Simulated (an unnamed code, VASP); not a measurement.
## Ge5F in VASP and in the unnamed code

Contents of INCAR:

```
SYSTEM = Ge5F
  PREC = Accurate
  ENCUT = 600
  EDIFF = 1E-6
  ISMEAR = 0
  SIGMA = 0.1
  LREAL = .FALSE.
  LASPH = .TRUE.
  NELM = 100
  ALGO = Normal
  ISIF = 3
  LWAVE = .FALSE.
  LCHARG = .FALSE.
  GGA = PE
  IBRION = 2
  NSW = 90
  EDIFFG = -0.04
```

The input KPOINTS:

```
Automatic mesh
0
G
  6 6 4
  0 0 0
```

File POSCAR:

```
Ge5F
1.0
    4.6959349600      0.0000000000      0.0000000000
   -2.3479674800      4.0667989700      0.0000000000
    0.0000000000      0.0000000000      7.0005176500
Ge F
5 1
Direct
    0.3333333300      0.6666666700      0.3328477000
    0.6666666700      0.3333333300      0.3328477000
    0.6666666700      0.3333333300      0.6671523000
    0.3333333300      0.6666666700      0.6671523000
    0.0000000000      0.0000000000      0.5000000000
    0.0000000000      0.0000000000      0.0000000000
```

Input for the unnamed code:

```yaml
crystal:
  lattice:
    - [4.69593496, 0.0, 0.0]
    - [-2.34796748, 4.06679897, 0.0]
    - [0.0, 0.0, 7.00051765]
  atoms:
    - { symbol: Ge, position: [0.33333333, 0.66666667, 0.3328477] }
    - { symbol: Ge, position: [0.66666667, 0.33333333, 0.3328477] }
    - { symbol: Ge, position: [0.66666667, 0.33333333, 0.6671523] }
    - { symbol: Ge, position: [0.33333333, 0.66666667, 0.6671523] }
    - { symbol: Ge, position: [0.0, 0.0, 0.5] }
    - { symbol: F, position: [0.0, 0.0, 0.0] }
basis:
  ecutwfc: 420
kpoints:
  mp_grid: { grid: [6, 6, 4] }
hamiltonian:
  xc: pbe
scf:
  occupations: { method: gaussian, width: 0.1 }
  lower_state_search: "off"
output:
  forces: true
  stress: true
  eigenvalues: true
relax:
  adjacent_minimum: "off"
  f_tol: 0.04
  max_steps: 70
  cell: { stress_tol: 0.4 }
```

Alike in both runs: task relaxation of cell and atoms; functional PBE; k mesh 6 × 6 × 4; occupations gaussian, width 0.1 eV; no spin polarisation.

|  | VASP | unnamed code |
| --- | --- | --- |
| version | VASP 6.6.1 | unnamed code |
| potentials or method | VASP PAW PBE potentials, release 64 (Ge_d, F), cutoff 600 eV | scalar-relativistic, plane waves, PAW |
| valence electrons in the cell | 77 | 77 |

```csv
,VASP,unnamed code,unnamed code less VASP
"gap on the k mesh at the Fermi level, each at its own relaxed structure (eV)",none,none,-
relaxed volume (Å³/atom),17.41,17.34,-0.076
relaxed length of the cell vector where the two differ most in proportion (Å),5.586,5.577,-0.0092
```

A gap of «none» marks a metal or a gap that the smearing closes.

Noted on VASP's run: the volume moved by over 15 %.

Time and hardware:

- unnamed code: 96 s of wall time on 1 thread of an Intel Xeon Platinum 8488C (Sapphire Rapids), started by `dft run input.yaml --threads 1 --pin off --max-ram 2560MiB --backend cpu --events-out ev --progress --plain --runs-dir out`.

Each time is that of a single run on a shared host, so it is rough. The unnamed code's time covers its whole relaxation, of 13 steps. The unnamed code was a development build.
